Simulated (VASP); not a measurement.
# AlAs in VASP: a series of runs, part 3 of 3

VASP 6.6.1. The steps go on from the part before.

**5. Single point, PBE+D3(BJ) (layers slid over each other)**

INCAR

```
SYSTEM = AlAs
ALGO = Normal
DIPOL = 0.5 0.5 0.391
EDIFF = 1E-6
ENCUT = 400
GGA = PE
GGA_COMPAT = .FALSE.
IDIPOL = 3
ISIF = 2
ISMEAR = 0
IVDW = 12
LASPH = .TRUE.
LCHARG = .FALSE.
LDIPOL = .TRUE.
LREAL = .FALSE.
LWAVE = .FALSE.
NBANDS = 16
NELM = 120
NELMDL = -8
PREC = Accurate
SIGMA = 0.05
```

KPOINTS

```
k-points
0
G
  9 9 1
  0 0 0
```

POSCAR

```
AlAs
1.0
    4.0381638309      0.0000000000      0.0000000000
   -2.0190819154      3.4971524622      0.0000000000
    0.0000000000      0.0000000000     18.4172773539
Al As
2 2
Direct
    0.3333333333      0.6666666667      0.2692384212
    0.4444444444      0.5555555556      0.5368479371
    0.6666666667      0.3333333333      0.2443357894
    0.7777777778      0.2222222222      0.5119453053
```

Potentials or basis: VASP PAW PBE potentials, release 64 (Al, As).

Command:

```console
cat potpaw_PBE.64/Al/POTCAR potpaw_PBE.64/As/POTCAR > POTCAR
mpirun -np 1 vasp_std > vasp.out
```

OUTCAR:

```text
SYSTEM = AlAs
   EDIFF = 1E-6
   ENCUT = 400
   GGA = PE
   ISIF = 2
   ISMEAR = 0
   IVDW = 12
   LASPH = .TRUE.
   LREAL = .FALSE.
   NELM = 120
   NELMDL = -8
   PREC = Accurate
 IVDW          = 12

 ion  position               nearest neighbor table
   1  0.333  0.667  0.269-   3 2.38   3 2.38   3 2.38
   2  0.444  0.556  0.537-   4 2.38   4 2.38   4 2.38
   3  0.667  0.333  0.244-   1 2.38   1 2.38   1 2.38
   4  0.778  0.222  0.512-   2 2.38   2 2.38   2 2.38

  LATTYP: Found a hexagonal cell.
 ALAT       =     4.0381638309
 C/A-ratio  =     4.5608048918

  Lattice vectors:

 A1 = (   4.0381638309,   0.0000000000,   0.0000000000)
 A2 = (  -2.0190819154,   3.4971524622,   0.0000000000)
 A3 = (   0.0000000000,   0.0000000000,  18.4172773539)

Analysis of symmetry for initial positions (statically):
=====================================================================
 Subroutine PRICEL returns:
 Original cell was already a primitive cell.

 Routine SETGRP: Setting up the symmetry group for a
 hexagonal supercell.

 Subroutine GETGRP returns: Found  2 space group operations
[... 179 lines left out ...]
      1     -13.3449      2.00000
      2     -12.5445      2.00000
      3      -4.6079      2.00000
      4      -3.6772      2.00000
      5      -2.9993      2.00000
      6      -2.9970      2.00000
[... 433 lines left out ...]
      3      -7.3646      2.00000
      4      -6.5660      2.00000
      5      -5.3004      2.00000
      6      -4.4994      2.00000
[... 8 lines left out ...]
     15       4.2669      0.00000
     16       4.7956      0.00000

 [... further k-points ...]

------------------------ aborting loop because EDIFF is reached ----------------------------------------

 vacuum level on the upper side and lower side of the slab       (xc-potential included)        -0.912         0.669

 Edisp (eV)   -0.63977

 E8    (eV) :    -0.2850

  FORCE on cell =-STRESS in cart. coord.  units (eV):
  Direction    XX          YY          ZZ          XY          YZ          ZX
  --------------------------------------------------------------------------------------
  -------------------------------------------------------------------------------------
  Total       0.03417     0.01184    -0.36697    -0.01934    -0.03777     0.06541
  in kB       0.21048     0.07293    -2.26057    -0.11912    -0.23265     0.40296
  external pressure =       -0.66 kB  Pullay stress =        0.00 kB

 VOLUME and BASIS-vectors are now :
 -----------------------------------------------------------------------------
  energy-cutoff  :      400.00
  volume of cell :      260.09
      direct lattice vectors                 reciprocal lattice vectors
     4.038163831  0.000000000  0.000000000     0.247637303  0.142973464  0.000000000
    -2.019081915  3.497152462  0.000000000     0.000000000  0.285946927  0.000000000
     0.000000000  0.000000000 18.417277354     0.000000000  0.000000000  0.054296842

 POSITION                                       TOTAL-FORCE (eV/Angst)
 -----------------------------------------------------------------------------------
     -0.00000      2.33143      4.95864         0.002958     -0.001708      0.054225
      0.67303      1.94286      9.88728        -0.001293      0.000746     -0.011886
      2.01908      1.16572      4.50000        -0.016142      0.009319      0.020139
      2.69211      0.77714      9.42864         0.014477     -0.008358     -0.062479
 -----------------------------------------------------------------------------------
    total drift:                                0.000096     -0.000056      0.000100

  FREE ENERGIE OF THE ION-ELECTRON SYSTEM (eV)
  ---------------------------------------------------
  free  energy   TOTEN  =       -17.3991255123 eV

  energy  without entropy=      -17.3991255123  energy(sigma->0) =      -17.39912551

 vacuum level on the upper side and lower side of the slab         2.194         3.835
```

OSZICAR:

```text
N       E                     dE             d eps       ncg     rms          rms(c)
DAV:   1     0.611348339888E+02    0.61135E+02   -0.41556E+03   800   0.567E+02
DAV:   2    -0.105112739320E+02   -0.71646E+02   -0.64458E+02  1152   0.111E+02
DAV:   3    -0.174762721471E+02   -0.69650E+01   -0.68845E+01  1144   0.371E+01
DAV:   4    -0.176985941790E+02   -0.22232E+00   -0.22227E+00  1008   0.807E+00
[... 15 lines left out ...]
DAV:  20    -0.167593291727E+02   -0.88725E-04   -0.59242E-06  1040   0.949E-03    0.174E-03
DAV:  21    -0.167593471860E+02   -0.18013E-04   -0.15497E-06   992   0.391E-03    0.113E-03
DAV:  22    -0.167593546233E+02   -0.74373E-05   -0.24564E-07   896   0.206E-03    0.571E-04
DAV:  23    -0.167593557394E+02   -0.11161E-05   -0.49724E-08   928   0.910E-04    0.320E-04
DAV:  24    -0.167593565334E+02   -0.79399E-06   -0.53392E-08   888   0.911E-04
   1 F= -.17399126E+02 E0= -.17399126E+02  d E =-.872785E-15
```

Wall time 2.4 min (1 thread of Intel Xeon (Emerald Rapids), shared host); peak memory 0.32 GiB.

Results:

| Property | Result |
| --- | --- |
| Free energy | -17.3991 eV |
| Largest force | 0.065 eV/Å |
| Band gap on the k mesh | 0.96 eV (least direct gap 1.26 eV) |
| Dispersion energy per atom | -0.160 eV |

Forces on the atoms (eV/Å):
```
Al   0.003 -0.002  0.054
Al  -0.001  0.001 -0.012
As  -0.016  0.009  0.020
As   0.014 -0.008 -0.062
```

Caveat: the cell differs from its parent crystal (layers slid over each other).

**6. Summary**

| cell | gap on the mesh (eV) | largest force (eV/Å) |
| --- | --- | --- |
| as given, atomic positions A | 0.79 | 0.24 |
| as given, atomic positions B | 0.84 | 0.27 |
| as given, atomic positions C | 0.92 | 0.09 |
| as given, atomic positions D | 0.96 | 0.06 |

Alike in all rows: task single point; level PBE+D3(BJ); potentials or basis VASP PAW PBE potentials, release 64 (Al, As); no spin polarisation; k mesh 9 × 9 × 1; cutoff (eV) 400; smearing gaussian 0.05 eV.

Caveats: semilocal functionals underestimate gaps, and a narrow one can read as zero (at least some runs).

Total energies depend on the potentials used, so only differences within one code and one set of settings carry meaning.
